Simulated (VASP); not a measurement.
Wanted: the native input for a VASP 6.6.1 run.

```yaml
Task: single point
Functional: PBE
Potentials_or_basis: VASP PAW PBE potentials, release 64 (C, W_sv)
Cutoff: 520 eV
k_mesh: 15 × 15 × 1
Occupations: methfessel-paxton, width 0.1 eV
Spin: no spin polarisation
Dipole_correction: yes
Further_INCAR_settings: ALGO = Normal; EDIFF = 1e-06; NBANDS = 38
```

The structure of W3C4 lies in POSCAR:

```
W3C4
1.0
    1.4602435473      2.5292160153      0.0000000000
   -2.9204870946      0.0000000000      0.0000000000
    0.0000000000      0.0000000000     29.3328597884
C W
4 3
Direct
    0.6666666667      0.3333333333      0.2045487567
    0.6666666667      0.3333333333      0.2933454607
    0.6666666667      0.3333333333      0.3881294680
    0.6666666667      0.3333333333      0.4769338014
    0.0000000000      0.0000000000      0.2417564917
    0.0000000000      0.0000000000      0.3407379498
    0.0000000000      0.0000000000      0.4397214228
```

The input as run:

INCAR

```
SYSTEM = W3C4
ALGO = Normal
DIPOL = 0.5 0.5 0.341
EDIFF = 1E-6
ENCUT = 520
GGA = PE
IDIPOL = 3
ISIF = 2
ISMEAR = 1
LASPH = .TRUE.
LCHARG = .TRUE.
LDIPOL = .TRUE.
LELF = .TRUE.
LREAL = .FALSE.
LVACPOTAV = .TRUE.
LVHAR = .TRUE.
LWAVE = .FALSE.
NBANDS = 38
NELM = 100
PREC = Accurate
SIGMA = 0.1
```

KPOINTS

```
k-points
0
G
  15 15 1
  0 0 0
```

Potentials or basis: VASP PAW PBE potentials, release 64 (C, W_sv).

Launch:

```console
$ cat potpaw_PBE.64/C/POTCAR potpaw_PBE.64/W_sv/POTCAR > POTCAR
$ mpirun -np 1 vasp_std > vasp.out
```

It gave:

* Largest force: 0.093 eV/Å
* Band gap on the k mesh: zero (bands 29 and 30 overlap by 0.70 eV)

Caveat: spin-orbit coupling is left out, which moves the levels of the heavy elements.

Wall time 4.5 min on 1 thread of AMD EPYC 9R45 96-Core Processor (Zen 5), with other jobs on the host, peak memory 0.42 GiB.
